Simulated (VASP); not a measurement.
Here is a VASP 6.6.1 calculation.

File INCAR:

```
SYSTEM = AgB4
ALGO     = Normal         ! electronic algorithm
DIPOL    = 0.5 0.5 0.500
EDIFF    = 1E-6           ! SCF threshold, eV
ENCUT    = 420            ! plane-wave cutoff, eV
GGA      = PE             ! functional
GGA_COMPAT= .FALSE.      
IDIPOL   = 3            
ISIF     = 2              ! what is computed and relaxed
ISMEAR   = 0              ! smearing method
LASPH    = .TRUE.         ! aspherical terms in the spheres
LCHARG   = .TRUE.         ! write CHGCAR
LDIPOL   = .TRUE.       
LELF     = .TRUE.         ! ELF
LREAL    = .FALSE.        ! projectors in reciprocal space
LVACPOTAV= .TRUE.       
LVHAR    = .TRUE.       
LWAVE    = .FALSE.        ! write WAVECAR
NBANDS   = 20             ! bands
NELM     = 120            ! most SCF steps
NELMDL   = -8           
PREC     = Accurate       ! precision mode
SIGMA    = 0.1            ! smearing width, eV
```

KPOINTS

```
k-points
0
G
  6 6 1
  0 0 0
```

The input POSCAR:

```
AgB4
1.0
    3.0618852500      0.0000000000      0.0000000000
   -1.5309426200      2.6516704100      0.0000000000
    0.0000000000      0.0000000000     18.0000000000
Ag B
1 4
Direct
    0.0000000000      0.0000000000      0.5000000000
    0.3333333300      0.6666666700      0.4122040100
    0.6666666700      0.3333333300      0.4122040100
    0.3333333300      0.6666666700      0.5877959900
    0.6666666700      0.3333333300      0.5877959900
```

Potentials or basis: VASP PAW PBE potentials, release 64 (Ag, B).

Run with:

```console
$ cat potpaw_PBE.64/Ag/POTCAR potpaw_PBE.64/B/POTCAR > POTCAR
$ mpirun -np 1 vasp_std > vasp.out
```

What does it give for the largest force?

1.286 eV/Å.

Forces on the atoms (eV/Å):
```
Ag   0.000  0.000  0.000
B    0.000  0.000 -1.286
B    0.000  0.000 -1.286
B    0.000  0.000  1.286
B    0.000  0.000  1.286
```

Caveat: the k points lie up to 0.39 Å⁻¹ apart.

Time and hardware: the PBE single point behind this (5 atoms in its input) needed 27 s of wall time on one MPI rank of Intel Xeon Platinum 8259CL (Skylake/Cascade Lake). The host was shared with other jobs.
